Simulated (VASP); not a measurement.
Input of a VASP 6.6.1 run:

INCAR

```
  ALGO = Normal
  EDIFF = 1E-6
  ENCUT = 400
  GGA = PE
  GGA_COMPAT = F
  ISIF = 2
  ISMEAR = 0
  LASPH = T
  LCHARG = F
  LREAL = F
  LWAVE = F
  NBANDS = 40
  NELM = 120
  PREC = Accurate
  SIGMA = 0.03
```

File KPOINTS:

```
k-points
0
Gamma
  6 6 4
```

File POSCAR:

```
NaCaSeCl
1.0
    4.2129435920      0.0000000000      0.0000000000
    0.0000000000      4.2129435920      0.0000000000
    0.0000000000      0.0000000000     11.5644385956
Na Cl Ca Se
2 2 2 2
Direct
    0.0000000000      0.0000000000     -0.0000902372
    0.5000000000      0.5000000000      0.2421736170
    0.5000000000      0.5000000000     -0.0002326980
    0.0000000000      0.0000000000      0.2423160778
    1.0000000000      1.0000000000      0.4940597697
    0.5000000000      0.5000000000      0.7480236101
    0.5000000000      0.5000000000      0.4923452478
    1.0000000000      0.0000000000      0.7497381320
```

Potentials or basis: VASP PAW PBE potentials, release 64 (Na_pv, Cl, Ca_sv, Se).

Launch:

```sh
$ cat potpaw_PBE.64/Na_pv/POTCAR potpaw_PBE.64/Cl/POTCAR potpaw_PBE.64/Ca_sv/POTCAR potpaw_PBE.64/Se/POTCAR > POTCAR
$ mpirun -np 1 vasp_std > vasp.out
```

(1) Estimate the band gap on the k mesh.

(2) Estimate the largest force.

(3) What does it give for the pressure?

Results:

(1) 2.54 eV.

(2) 0.008 eV/Å.

(3) -0.6 GPa.

Timing: the PBE single point behind this (8 atoms in its input) needed 2.7 min of wall time on one MPI rank of Intel Xeon (Emerald Rapids). The host was shared, so the time is rough.
